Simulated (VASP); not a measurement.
Sb, 4 atoms in the cell. The structure is orthorhombic, space group Cmce (No. 64). Conventional cell: a = 4.319 Å, b = 12.003 Å, c = 4.585 Å, α = 90.00°, β = 90.00°, γ = 90.00°. Within 3.9 Å of Sb (site symmetry m) lie 9 Sb at 2.87 to 3.90 Å. 

```yaml
Program: VASP 6.6.1
Task: single point
Functional: PBEsol
Potentials_or_basis: VASP PAW PBE potentials, release 64 (Sb)
Cutoff: 500 eV
k_mesh: 10 × 10 × 10
Occupations: gaussian, width 0.1 eV
Spin: no spin polarisation
Dipole_correction: no
Further_INCAR_settings: ALGO = Normal; EDIFF = 1e-06; NBANDS = 18
```

Potentials or basis: VASP PAW PBE potentials, release 64 (Sb).

Launch:

```sh
$ cat potpaw_PBE.64/Sb/POTCAR > POTCAR
$ mpirun -np 1 vasp_std > vasp.out
```

Hardware: 1 thread of Oxide Virtual Turin-like Processor, with other jobs on the host.

Estimate the wall time of this run.

Run time: 4.5 min on 1 thread of Oxide Virtual Turin-like Processor, with other jobs on the host, peak memory 0.44 GiB. Counts: scf iterations 11, k points 186.
